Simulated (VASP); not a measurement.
# TiB (P6/mmm) in VASP: a series of runs

The runs below take TiB through relaxation of cell and atoms, single point, with PBE.

All numbers are computed with VASP 6.6.1; they aren't measurements. Logs are shortened: lines on timing, memory, paths and dates and some standing lists are left out, and cuts for length are marked.

## Step 1: The cell of the first run

The structure is hexagonal, space group P6/mmm (No. 191). Conventional cell: a = 2.534 Å, b = 2.534 Å, c = 3.333 Å, α = 90.00°, β = 90.00°, γ = 120.00°. Ti (site symmetry 6/mmm) has 2 B at 1.67 Å within 2.2 Å. B (site symmetry 6/mmm) has 2 Ti at 1.67 Å within 2.2 Å.

The cell was generated, and may not be a known phase.

## Step 2: Relaxation of cell and atoms, PBE

The input, INCAR:

```
SYSTEM = TiB
ALGO = Normal
EDIFF = 1E-7
EDIFFG = -0.04
ENCUT = 500
GGA = PE
GGA_COMPAT = .FALSE.
IBRION = 2
ISIF = 3
ISMEAR = 0
LASPH = .TRUE.
LCHARG = .FALSE.
LREAL = .FALSE.
LWAVE = .FALSE.
NELM = 120
NELMIN = 4
NSW = 90
PREC = Accurate
SIGMA = 0.1
```

The input, KPOINTS:

```
k-points
0
G
  6 6 6
  0 0 0
```

The input, POSCAR:

```
TiB
1.0
    2.5337655500      0.0000000000      0.0000000000
   -1.2668827800      2.1943053400      0.0000000000
    0.0000000000      0.0000000000      3.3325918100
Ti B
1 1
Direct
    0.0000000000      0.0000000000      0.5000000000
    0.0000000000      0.0000000000      0.0000000000
```

Potentials or basis: VASP PAW PBE potentials, release 64 (Ti_sv, B).

The run is started by

```console
$ cat potpaw_PBE.64/Ti_sv/POTCAR potpaw_PBE.64/B/POTCAR > POTCAR
$ mpirun -np 1 vasp_std > vasp.out
```

OUTCAR:

```text
SYSTEM = TiB
   EDIFF = 1E-7
   EDIFFG = -0.04
   ENCUT = 500
   GGA = PE
   IBRION = 2
   ISIF = 3
   ISMEAR = 0
   LASPH = .TRUE.
   LREAL = .FALSE.
   NELM = 120
   NELMIN = 4
   NSW = 90
   PREC = Accurate

 ion  position               nearest neighbor table
   1  0.000  0.000  0.500-   2 1.67   2 1.67
   2  0.000  0.000  0.000-   1 1.67   1 1.67

  LATTYP: Found a hexagonal cell.
 ALAT       =     2.5337655500
 C/A-ratio  =     1.3152723661

  Lattice vectors:

 A1 = (   2.5337655500,   0.0000000000,   0.0000000000)
 A2 = (  -1.2668827800,   2.1943053400,   0.0000000000)
 A3 = (   0.0000000000,   0.0000000000,   3.3325918100)

Analysis of symmetry for initial positions (statically):
=====================================================================
 Subroutine PRICEL returns:
 Original cell was already a primitive cell.

 Routine SETGRP: Setting up the symmetry group for a
 hexagonal supercell.

 Subroutine GETGRP returns: Found 24 space group operations
 (whereof 24 operations were pure point group operations)
 out of a pool of 24 trial point group operations.

The static configuration has the point symmetry D_6h.

Analysis of symmetry for dynamics (positions and initial velocities):
=====================================================================
 Subroutine PRICEL returns:
 Original cell was already a primitive cell.

 Routine SETGRP: Setting up the symmetry group for a
 hexagonal supercell.

 Subroutine GETGRP returns: Found 24 space group operations
 (whereof 24 operations were pure point group operations)
 out of a pool of 24 trial point group operations.

The dynamic configuration has the point symmetry D_6h.

 Subroutine INISYM returns: Found 24 space group operations
 (whereof 24 operations are pure point group operations),
 and found     1 'primitive' translations

----------------------------------------------------------------------------------------

                                     Primitive cell

  volume of cell :      18.5287

  direct lattice vectors                    reciprocal lattice vectors
     2.533765550  0.000000000  0.000000000     0.394669507  0.227862546  0.000000000
    -1.266882780  2.194305340  0.000000000     0.000000000  0.455725091  0.000000000
     0.000000000  0.000000000  3.332591810     0.000000000  0.000000000  0.300066752

  length of vectors
     2.533765550  2.533765558  3.332591810     0.455725092  0.455725091  0.300066752

  position of ions in fractional coordinates (direct lattice)
     0.000000000  0.000000000  0.500000000
     0.000000000  0.000000000  0.000000000

  ion indices of the primitive-cell ions
   primitive index   ion index
                 1           1
                 2           2

----------------------------------------------------------------------------------------

 KPOINTS: k-points

Automatic generation of k-mesh.
 Grid dimensions read from file:
 generate k-points for:    6    6    6

 Generating k-lattice:

  Cartesian coordinates                     Fractional coordinates (reciprocal lattice)
     0.065778251  0.037977091  0.000000000     0.166666667 -0.000000000  0.000000000
     0.000000000  0.075954182  0.000000000     0.000000000  0.166666667  0.000000000
     0.000000000  0.000000000  0.050011125     0.000000000  0.000000000  0.166666667

  Length of vectors
     0.075954182  0.075954182  0.050011125

  Shift w.r.t. Gamma in fractional coordinates (k-lattice)
     0.000000000  0.000000000  0.000000000

 Subroutine IBZKPT returns following result:
 ===========================================

 Found     28 irreducible k-points:

 Following reciprocal coordinates:
            Coordinates               Weight
  0.000000  0.000000  0.000000      1.000000
  0.166667 -0.000000  0.000000      6.000000
  0.333333 -0.000000  0.000000      6.000000
  0.500000  0.000000  0.000000      3.000000
  0.166667  0.166667  0.000000      6.000000
  0.333333  0.166667  0.000000     12.000000
[... 16 lines left out ...]
  0.166667 -0.000000  0.500000      6.000000
  0.333333 -0.000000  0.500000      6.000000
 [... further k-points ...]
   k-points           NKPTS =     28   k-points in BZ     NKDIM =     28   number of bands    NBANDS=     11
   number of dos      NEDOS =    301   number of ions     NIONS =      2
   total plane-waves  NPLWV =   7776
   dimension x,y,z NGX =    18 NGY =   18 NGZ =   24
   dimension x,y,z NGXF=    36 NGYF=   36 NGZF=   48
   ions per type =               1   1
   NGX,Y,Z   is equivalent  to a cutoff of  11.81, 11.81, 11.97 a.u.
   NGXF,Y,Z  is equivalent  to a cutoff of  23.62, 23.62, 23.94 a.u.
 SYSTEM =  TiB
   PREC   = accura    normal or accurate (medium, high low for compatibility)
   ISTART =      0    job   : 0-new  1-cont  2-samecut
   ICHARG =      2    charge: 1-file 2-atom 10-const
   ISPIN  =      1    spin polarized calculation?
   LNONCOLLINEAR =      F non collinear calculations
   LSORBIT =      F    spin-orbit coupling
   LASPH  =      T    aspherical Exc in radial PAW
   ENCUT  =  500.0 eV  36.75 Ry    6.06 a.u.   4.62  4.62  6.08*2*pi/ulx,y,z
   NELM   =    120;   NELMIN=  4; NELMDL= -5     # of ELM steps
   EDIFF  = 0.1E-06   stopping-criterion for ELM
   LREAL  =      F    real-space projection
   EDIFFG = -.4E-01   stopping-criterion for IOM
   NSW    =     90    number of steps for IOM
   IBRION =      2    ionic relax: 0-MD 1-quasi-New 2-CG
   NFREE  =      1    steps in history (QN), initial steepest desc. (CG)
   ISIF   =      3    stress and relaxation
   ISYM   =      2    0-nonsym 1-usesym 2-fastsym
   POTIM  = 0.5000    time-step for ionic-motion
   TEBEG  =    0.0;   TEEND  =   0.0 temperature during run
   PSTRESS=    0.0 pullay stress
   NELECT =      15.0000    total number of electrons
   NUPDOWN=      -1.0000    fix difference up-down
   EMIN   =  10.00;   EMAX   =-10.00  energy-range for DOS
   EFERMI =   0.00;   METHOD = LEGACY
   ISMEAR =     0;   SIGMA  =   0.10  broadening in eV -4-tet -1-fermi 0-gaus
   EFERMI_NEDOS =   21; number of points for ismear=-14 and -15
   IALGO  =     38    algorithm
   IMIX   =      4    mixing-type and parameters
     AMIX     =   0.40;   BMIX     =  1.00
     AMIX_MAG =   1.60;   BMIX_MAG =  1.00
  volume/ion in A,a.u.               =       9.26        62.52
  Fermi-wavevector in a.u.,A,eV,Ry     =   1.525773  2.883294 31.674153  2.327985
  Thomas-Fermi vector in A             =   2.633898
   LORBIT       =      0    0 simple, 1 ext, 2 COOP (PROOUT), +10 PAW based schemes
   GGA     = PE    functional components
   LHFCALC =     F    Hartree Fock is set to
   AEXX    =    0.0000 exact exchange contribution
   IVDW    =     0    specifies the selected vdW correction
   LEPSILON=     F    determine dielectric tensor
   LRPA    =     F    only Hartree local field effects (RPA)
 conjugate gradient relaxation of ions
 non-spin polarized calculation
 Gauss-broadening in eV      SIGMA  =   0.10
  energy-cutoff  :      500.00
  volume of cell :       18.53
 maximum number of plane-waves:       481
   NGX =  9   NGY =  9   NGZ = 13

--------------------------------------- Ionic step        1  -------------------------------------------

 number of electron      15.0000000 magnetization

 Free energy of the ion-electron system (eV)
  ---------------------------------------------------
  ext. energy  EPLUGINS =         0.00000000
  ---------------------------------------------------
  free energy    TOTEN  =        -7.11092098 eV

  energy without entropy =       -7.10396364  energy(sigma->0) =       -7.10744231

 E-fermi :  10.7143     XC(G=0): -12.8725

 val. band max:       10.6908046275   @ k =   0.3333   0.1667   0.5000
 cond. band min:      10.7270788238   @ k =   0.3333  -0.0000   0.5000
 fundamental gap:      0.0362741963
 Fermi energy:        10.7143424822

 k-point     1 :       0.0000    0.0000    0.0000
  band No.  band energies     occupation
      1     -45.1888      2.00000
      2     -22.3642      2.00000
      3     -20.3632      2.00000
      4     -20.3632      2.00000
      5      -0.6891      2.00000
      6       7.6351      2.00000
      7      12.3616      0.00000
      8      12.3616      0.00000
      9      12.8527      0.00000
     10      14.5072      0.00000
     11      14.5072      0.00000
[... 869 lines left out ...]
 POSITION                                       TOTAL-FORCE (eV/Angst)
 -----------------------------------------------------------------------------------
     -1.32404      2.29330      2.24905        -0.000000      0.000000      0.000000
      0.00000     -0.00000      0.00000         0.000000     -0.000000      0.000000
 -----------------------------------------------------------------------------------
    total drift:                               -0.000000      0.000000      0.000000

  FREE ENERGIE OF THE ION-ELECTRON SYSTEM (eV)
  ---------------------------------------------------
  free  energy   TOTEN  =       -11.7164882887 eV

  energy  without entropy=      -11.6996308740  energy(sigma->0) =      -11.70805958

--------------------------------------- Ionic step        7  -------------------------------------------

 number of electron      15.0000020 magnetization

 Free energy of the ion-electron system (eV)
  ---------------------------------------------------
  ext. energy  EPLUGINS =         0.00000000
  ---------------------------------------------------
  free energy    TOTEN  =       -11.71676889 eV

  energy without entropy =      -11.69992154  energy(sigma->0) =      -11.70834522

 E-fermi :   6.2708     XC(G=0): -11.1419

 val. band max:        6.2409638556   @ k =   0.1667   0.1667   0.1667
 cond. band min:       6.2800919786   @ k =   0.3333   0.1667   0.1667
 fundamental gap:      0.0391281230
 Fermi energy:         6.2708468936

 k-point     1 :       0.0000    0.0000    0.0000
  band No.  band energies     occupation
      1     -49.9445      2.00000
      2     -26.1150      2.00000
      3     -25.6468      2.00000
      4     -25.6468      2.00000
      5      -3.0899      2.00000
      6       3.6398      2.00000
      7       4.3275      2.00000
      8       7.7009      0.00000
      9       7.7009      0.00000
     10      10.0057      0.00000
     11      10.0057      0.00000
[... 344 lines left out ...]
 POSITION                                       TOTAL-FORCE (eV/Angst)
 -----------------------------------------------------------------------------------
      0.00000      0.00000      2.24766         0.000000      0.000000      0.000000
      0.00000      0.00000      0.00000        -0.000000     -0.000000      0.000000
 -----------------------------------------------------------------------------------
    total drift:                                0.000000      0.000000      0.000000

  FREE ENERGIE OF THE ION-ELECTRON SYSTEM (eV)
  ---------------------------------------------------
  free  energy   TOTEN  =       -11.7167688886 eV

  energy  without entropy=      -11.6999215426  energy(sigma->0) =      -11.70834522

 reached required accuracy - stopping structural energy minimisation
```

It took 57 s on 1 thread of Intel Xeon 8481C, shared host; peak memory 0.13 GiB.

Results:

```
Free energy                           : -11.7168 eV
Relaxed volume                        : 13.73 Å³/atom
Relaxed cell                          : a = 2.656 Å, b = 2.656 Å, c = 4.495 Å, α = 90.00°, β = 90.00°, γ = 120.00°
Space group after relaxing (to 0.1 Å) : P6/mmm (No. 191)
Energy gained by relaxing             : 2302.9 meV/atom
Ionic steps                           : 7
Pressure after relaxing               : 0.0 GPa
Band gap on the k mesh                : zero (an odd number of electrons rules out a gap without spin polarisation)
```

The path:
| step | energy change (eV) | largest force (eV/Å) | pressure (GPa) | volume (Å³) |
| --- | --- | --- | --- | --- |
| 1 | 0.0000 | 0.0000 | 104.60 | 18.53 |
| 2 | -3.0851 | 0.0000 | -21.29 | 37.04 |
| 3 | -4.5805 | 0.0000 | -3.13 | 27.92 |
| 4 | -4.5998 | 0.0000 | -0.69 | 27.36 |
| 5 | -4.6031 | 0.0000 | 1.07 | 27.01 |
| 6 | -4.6056 | 0.0000 | 0.31 | 27.32 |
| 7 | -4.6058 | 0.0000 | -0.03 | 27.47 |

Final structure:
```
CELL_PARAMETERS angstrom
2.65626 0.00000 0.00000
-1.32813 2.30038 0.00000
0.00000 0.00000 4.49531
ATOMIC_POSITIONS crystal
Ti 0.00000 0.00000 0.50000
B 0.00000 0.00000 0.00000
```

Caveat: the k points lie up to 0.46 Å⁻¹ apart in the final cell, too coarse for converged energies and pressures of a metal; the volume moved by over 15 % at a fixed basis, so the end points are rough; an odd number of electrons without spin polarisation forces a metal; a magnetic or distorted state may lie lower.

## Step 3: Single point, PBE

This run uses another cell than the first one, of 13.85 Å³/atom.

The input, INCAR:

```
SYSTEM = TiB
PREC = Accurate ; ENCUT = 500
EDIFF = 1E-6 ; ISMEAR = 0
SIGMA = 0.1 ; LREAL = .False.
LASPH = .True. ; NELM = 120
ALGO = Normal ; ISIF = 2
LWAVE = .False. ; LCHARG = .False.
GGA = PE ; NBANDS = 14
GGA_COMPAT = .False.
```

The input, KPOINTS:

```
regular mesh
0
Gamma
  6 6 6
  0 0 0
```

The input, POSCAR:

```
TiB
1.0
    2.6652658362      0.0000000030      0.0000000000
   -1.3326329207      2.3081879204      0.0000000000
    0.0000000000      0.0000000000      4.5024460955
Ti B
1 1
Direct
    0.0000000000      0.0000000000      0.5000000000
    0.0000000000      0.0000000000      0.0000000000
```

Potentials or basis: VASP PAW PBE potentials, release 64 (Ti_sv, B).

The run is started by

```console
$ cat potpaw_PBE.64/Ti_sv/POTCAR potpaw_PBE.64/B/POTCAR > POTCAR
$ mpirun -np 1 vasp_std > vasp.out
```

It took 9.8 s on 1 thread of Intel Xeon (Emerald Rapids), shared host; peak memory 0.14 GiB.

The run converged. Its results:

```yaml
Free_energy: -11.7567 eV
Pressure: -0.3 GPa
Band_gap_on_the_k_mesh: zero (an odd number of electrons rules out a gap without spin polarisation)
```

Stress tensor (GPa, compression positive):
```
-0.48  0.00  0.00
 0.00 -0.48  0.00
 0.00  0.00 -0.03
```

Levels at points of the mesh, in eV from the Fermi level:
| k point | band 5 | band 6 | band 7 | band 8 | band 9 | band 10 |
| --- | --- | --- | --- | --- | --- | --- |
| (0.00, 0.00, 0.00) | -9.32 | -2.65 | -1.93 | 1.41 | 1.41 | 3.69 |
| (0.50, 0.00, 0.00) | -4.35 | -2.80 | -1.66 | -0.70 | 2.01 | 2.96 |
| (0.00, 0.00, 0.50) | -8.42 | -5.04 | -1.81 | 1.42 | 1.42 | 3.40 |
| (0.50, 0.00, 0.50) | -3.73 | -3.05 | -2.05 | -0.84 | 2.33 | 2.35 |

Caveat: the k points lie up to 0.45 Å⁻¹ apart, too coarse for converged energies and pressures of a metal; an odd number of electrons without spin polarisation forces a metal; a magnetic or distorted state may lie lower.

## Step 4: Single point, PBE, collinear spin

This run uses another cell than the first one, of 13.85 Å³/atom.

The input, INCAR:

```
  ALGO = Normal
  EDIFF = 1E-6
  ENCUT = 500
  GGA = PE
  GGA_COMPAT = False
  ISIF = 2
  ISMEAR = 0
  ISPIN = 2
  LASPH = True
  LCHARG = False
  LMAXMIX = 4
  LORBIT = 11
  LREAL = False
  LWAVE = False
  MAGMOM = 1 0
  NBANDS = 18
  NELM = 200
  PREC = Accurate
  SIGMA = 0.1
```

The input, KPOINTS:

```
k-points
0
Gamma
  6 6 4
```

The input, POSCAR:

```
TiB
1.0
    2.6652658362      0.0000000000      0.0000000000
   -1.3326329181      2.3081879220      0.0000000000
    0.0000000000      0.0000000000      4.5024460955
Ti B
1 1
Direct
    0.0000000000      0.0000000000      0.5000000000
    0.0000000000      0.0000000000      0.0000000000
```

The run is started by

```console
$ cat potpaw_PBE.64/Ti_sv/POTCAR potpaw_PBE.64/B/POTCAR > POTCAR
$ mpirun -np 1 vasp_std > vasp.out
```

Wall time 19 s (1 thread of Intel Xeon 8481C, shared host); peak memory 0.15 GiB.

The run converged. Its results:

```
Free energy                                           : -11.7596 eV
Pressure                                              : -0.5 GPa
Net moment                                            : 0.08 μB per cell
Site moments                                          : Ti +0.05; B +0.01 μB
Valence electrons inside the program's atomic spheres : Ti 10.48; B 1.50
```

Stress tensor (GPa, compression positive):
```
-0.61  0.00  0.00
 0.00 -0.61  0.00
 0.00  0.00 -0.32
```

Levels at points of the mesh, in eV from the Fermi level:
Spin up:
| k point | band 6 | band 7 | band 8 | band 9 | band 10 | band 11 |
| --- | --- | --- | --- | --- | --- | --- |
| (0.00, 0.00, 0.00) | -2.73 | -2.07 | 1.36 | 1.36 | 3.60 | 3.60 |
| (0.50, 0.00, 0.00) | -2.93 | -1.72 | -0.80 | 1.84 | 2.87 | 4.81 |
| (0.00, 0.00, 0.50) | -5.16 | -1.92 | 1.37 | 1.37 | 3.30 | 3.30 |
| (0.50, 0.00, 0.50) | -3.21 | -2.13 | -0.98 | 2.23 | 2.25 | 3.00 |
Spin down:
```
           k point  band 4  band 5  band 6  band 7  band 8  band 9  band 10  band 11
(0.00, 0.00, 0.00)  -31.96   -9.44   -2.68   -2.04    1.42    1.42     3.63     3.63
(0.50, 0.00, 0.00)  -32.21   -4.47   -2.91   -1.66   -0.76    1.88     2.90     4.87
(0.00, 0.00, 0.50)  -31.96   -8.55   -5.11   -1.88    1.43    1.43     3.33     3.33
(0.50, 0.00, 0.50)  -32.21   -3.83   -3.18   -2.07   -0.94    2.25     2.28     3.06
```

Caveat: the k points lie up to 0.45 Å⁻¹ apart; a moment this small can come from the mesh or the smearing.

## Step 5: Single point, PBE

The input, INCAR:

```
PREC = Accurate
ENCUT = 500
EDIFF = 1E-6
ISMEAR = 0
SIGMA = 0.1
LREAL = False
LASPH = True
NELM = 120
ALGO = Normal
ISIF = 2
LWAVE = False
LCHARG = False
GGA = PE
NBANDS = 14
GGA_COMPAT = False
```

The input, KPOINTS:

```
Automatic mesh
0
Gamma
  6 6 6
```

The input, POSCAR:

```
TiB
1.0
    2.5337655500      0.0000000000      0.0000000000
   -1.2668827800      2.1943053400      0.0000000000
    0.0000000000      0.0000000000      3.3325918100
Ti B
1 1
Direct
    0.0000000000      0.0000000000      0.5000000000
    0.0000000000      0.0000000000      0.0000000000
```

The run is started by

```console
$ cat potpaw_PBE.64/Ti_sv/POTCAR potpaw_PBE.64/B/POTCAR > POTCAR
$ mpirun -np 1 vasp_std > vasp.out
```

Wall time 6.8 s (1 thread of Intel Xeon 8481C, shared host); peak memory 0.12 GiB.

It converged, with:

| Property | Result |
| --- | --- |
| Free energy | -7.1109 eV |
| Pressure | 104.6 GPa |
| Band gap on the k mesh | zero (an odd number of electrons rules out a gap without spin polarisation) |

Stress tensor (GPa, compression positive):
```
 28.24   0.00   0.00
  0.00  28.24   0.00
  0.00   0.00 257.31
```

Levels at points of the mesh, in eV from the Fermi level:
| k point | band 5 | band 6 | band 7 | band 8 | band 9 | band 10 |
| --- | --- | --- | --- | --- | --- | --- |
| (0.00, 0.00, 0.00) | -11.40 | -3.08 | 1.65 | 1.65 | 2.14 | 3.79 |
| (0.50, 0.00, 0.00) | -6.20 | -4.67 | -2.34 | -1.25 | 2.86 | 4.21 |
| (0.00, 0.00, 0.50) | -8.41 | -4.71 | -3.37 | 1.35 | 1.35 | 1.78 |
| (0.50, 0.00, 0.50) | -7.26 | -3.01 | -2.20 | -1.85 | -0.37 | 4.90 |

Caveat: the k points lie up to 0.48 Å⁻¹ apart, too coarse for converged energies and pressures of a metal; an odd number of electrons without spin polarisation forces a metal; a magnetic or distorted state may lie lower.

## Step 6: The runs side by side

```csv
task,spin,cell,k mesh,gap on the mesh (eV),pressure (GPa)
relaxation of cell and atoms,off,"relaxed from a = 2.534, b = 2.534, c = 3.333 Å, angles 90.0, 90.0, 120.0°, 2 atoms",6 × 6 × 6,none,0.0
single point,off,"a = 2.665, b = 2.665, c = 4.502 Å, angles 90.0, 90.0, 120.0°, 2 atoms",6 × 6 × 6,none,-0.3
single point,collinear,"a = 2.665, b = 2.665, c = 4.502 Å, angles 90.0, 90.0, 120.0°, 2 atoms",6 × 6 × 4,none,-0.5
single point,off,"a = 2.534, b = 2.534, c = 3.333 Å, angles 90.0, 90.0, 120.0°, 2 atoms",6 × 6 × 6,none,104.6
```

Alike in all rows: level PBE; potentials or basis VASP PAW PBE potentials, release 64 (Ti_sv, B); cutoff (eV) 500; smearing gaussian 0.1 eV.

Caveats: all runs use coarse meshes; an odd number of electrons without spin polarisation forces a metal (at least some runs); a magnetic or distorted state may lie lower (at least some runs); the volume moved by over 15 % at a fixed basis, so the end points are rough (at least some runs); a moment this small can come from the mesh or the smearing (at least some runs).

Absolute energies hang on the potentials; compare differences alone.

The gap in the log of VASP goes by the Fermi energy; the results here count the filled bands.